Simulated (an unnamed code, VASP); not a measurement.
## SeO: VASP beside the unnamed code

```xyz
2
Lattice="2.9958 0.0000 0.0000 0.0000 2.9958 0.0000 0.0000 0.0000 3.9267" Properties=species:S:1:pos:R:3 pbc="T T T"
Se    1.4979    1.4979    1.9633
O     0.0000    0.0000    0.0000
```

Alike in both runs: task relaxation of cell and atoms; functional PBE; k mesh 6 × 6 × 4; occupations gaussian, width 0.1 eV; collinear spin.

```csv
,VASP,unnamed code
version,VASP 6.6.1,unnamed code
potentials or method,"VASP PAW PBE potentials, release 64 (Se, O), cutoff 600 eV","scalar-relativistic, plane waves, PAW"
valence electrons in the cell,12,22
```

VASP gave:

* gap on the k mesh at the Fermi level, each at its own relaxed structure (eV): none
* net moment per atom (μB): 0.00
* relaxed volume (Å³/atom): 12.41
* relaxed length of the cell vector where the two differ most in proportion (Å): 3.003

Task: What did the unnamed code give for the same quantities?

Result: gap on the k mesh at the Fermi level, each at its own relaxed structure (eV): none; net moment per atom (μB): 0.00; relaxed volume (Å³/atom): 12.44; relaxed length of the cell vector where the two differ most in proportion (Å): 3.006.

A gap of «none» marks a metal or a gap that the smearing closes. VASP's potentials hold 12 valence electrons a cell and the unnamed code's 22, so a difference there can come from the potentials and not from the codes. The unnamed code's warnings: seeded moment not kept.

The k mesh is coarse, so the values compare programs but aren't converged. Noted on VASP's run: the volume moved by over 15 %.

How long it took:

- unnamed code: 29 s of wall time on 1 thread of an Intel Xeon Platinum 8488C (Sapphire Rapids), started by `dft run input.yaml --threads 1 --pin off --max-ram 2560MiB --backend cpu --events-out ev --progress --plain --runs-dir out`.

Each time is that of a single run on a host shared with other jobs, which can slow it. The unnamed code's time covers its whole relaxation, of 11 steps. The unnamed code was a development build.
